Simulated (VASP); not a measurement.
TePb:

```
Te Pb
1.0
     0.00000    3.22705    3.22705
     3.22705    0.00000    3.22705
     3.22705    3.22705    0.00000
Te Pb
1 1
Direct
  0.50000 0.50000 0.50000
  0.00000 0.00000 0.00000
```

```yaml
Program: VASP 6.6.1
Task: relaxation of cell and atoms
Functional: LDA
Potentials_or_basis: VASP PAW LDA potentials, release 64 (Te, Pb_d)
Cutoff: 500 eV
k_mesh: 6 × 6 × 6
Occupations: gaussian, width 0.02 eV
Spin: no spin polarisation
```

At the start: pressure -1.5 GPa; volume 33.61 Å³/atom.

Task: How do energy, volume and symmetry change on relaxing?

Result: Over 3 steps the energy falls by 5.1 meV/atom and the volume is 32.54 Å³/atom (-3.2 %); space group Fm-3m (No. 225, to 0.1 Å) before and after.

Step by step:
```tsv
step	energy change (eV)	largest force (eV/Å)	pressure (GPa)	volume (Å³)
1	0.0000	0.0000	-1.49	67.21
2	-0.0084	0.0000	0.67	64.22
3	-0.0102	0.0000	-0.01	65.08
```

Final structure:
```xyz
2
Lattice="0.0000 3.1925 3.1925 3.1925 0.0000 3.1925 3.1925 3.1925 0.0000" Properties=species:S:1:pos:R:3 pbc="T T T"
Te    3.1925    3.1925    3.1925
Pb    0.0000    0.0000    0.0000
```

Cost: the LDA cell relaxation behind this (2 atoms in its input) needed 40 s of wall time on one MPI rank of Intel Xeon (Emerald Rapids). The command was `mpirun -np 1 vasp_std > vasp.out`. The host was shared with other jobs, which can slow a run.
